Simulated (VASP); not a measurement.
Hg2SO:

```xyz
4
Lattice="1.9536 1.1279 6.5287 -1.9536 1.1279 6.5287 0.0000 -2.2559 6.5287" Properties=species:S:1:pos:R:3 pbc="T T T"
O     0.0000    0.0000    0.0004
S     0.0000    0.0000    9.8790
Hg    0.0000    0.0000   12.3948
Hg    0.0000    0.0000    2.2083
```

Base run:

* Program: VASP 6.6.1
* Functional: PBE
* Potentials or basis: VASP PAW PBE potentials, release 64 (O, S, Hg)
* Cutoff: 600 eV
* k mesh: 6 × 6 × 6
* Occupations: fermi-dirac, width 0.02 eV
* Spin: no spin polarisation

Its results: band gap on the k mesh zero (bands 18 and 19 overlap by 0.03 eV); pressure 3.1 GPa; largest force 0.175 eV/Å.

Q: The run is repeated on the same cell with these changes: functional from PBE to r2SCAN; cutoff from 600 eV to 660 eV. What comes out?

A: Band gap on the k mesh zero (bands 18 and 19 overlap by 0.03 eV); pressure 0.6 GPa; largest force 0.071 eV/Å.

Caveats: semilocal functionals underestimate gaps, and a narrow one can read as zero; spin-orbit coupling is left out, which moves the levels of the heavy elements; the cell stands under pressure (at least some runs); the PAW data sets were made with another functional, which shifts forces and pressure a little (at least some runs).

Wall time of the runs with 4 atoms in the input: PBE single point, 1.9 min; r2SCAN single point, 8.3 min. They ran on one MPI rank of Intel Xeon 6975P-C (Granite Rapids). Launch command: `mpirun -np 1 vasp_std > vasp.out`. The times give a sense of scale, and aren't a controlled comparison. The hosts were shared, so the times are rough.
